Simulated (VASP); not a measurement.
Set up this calculation in VASP 6.6.1, as the native input.

* Task: single point
* Functional: LDA
* Potentials or basis: VASP PAW LDA potentials, release 64 (B, P)
* Cutoff: 500 eV
* k mesh: 6 × 6 × 6
* Occupations: gaussian, width 0.01 eV
* Spin: no spin polarisation
* Dipole correction: no
* Further INCAR settings: ALGO = Normal; EDIFF = 1e-06; NBANDS = 11

The structure of BP lies in POSCAR:

```
BP
1.0
    3.2088510000      0.0000000000      0.0000000000
    1.6044255000      2.7789464830      0.0000000000
    1.6044255000      0.9263154943      2.6200158702
B P
1 1
Direct
    0.0000000000      0.0000000000      0.0000000000
    0.2500000000      0.2500000000      0.2500000000
```

The input as run:

INCAR

```
SYSTEM = BP
ALGO     = Normal         ! electronic algorithm
EDIFF    = 1E-6           ! SCF threshold, eV
ENCUT    = 500            ! plane-wave cutoff, eV
GGA_COMPAT= .False.      
ISIF     = 2              ! what is computed and relaxed
ISMEAR   = 0              ! smearing method
LASPH    = .True.         ! aspherical terms in the spheres
LCHARG   = .False.        ! write CHGCAR
LREAL    = .False.        ! projectors in reciprocal space
LWAVE    = .False.        ! write WAVECAR
NBANDS   = 11             ! bands
NELM     = 120            ! most SCF steps
PREC     = Accurate       ! precision mode
SIGMA    = 0.01           ! smearing width, eV
```

KPOINTS

```
k-points
0
Gamma
  6 6 6
  0 0 0
```

Potentials or basis: VASP PAW LDA potentials, release 64 (B, P).

Run with:

```console
$ cat potpaw_LDA.64/B/POTCAR potpaw_LDA.64/P/POTCAR > POTCAR
$ mpirun -np 1 vasp_std > vasp.out
```

Results of the run:

```yaml
Pressure: -5.2 GPa
Band_gap_on_the_k_mesh: 1.30 eV, indirect (least direct gap 3.38 eV)
```

Wall time 2.5 s on 1 thread of Intel(R) Xeon(R) 6975P-C (Granite Rapids) (shared host), peak memory 0.11 GiB.
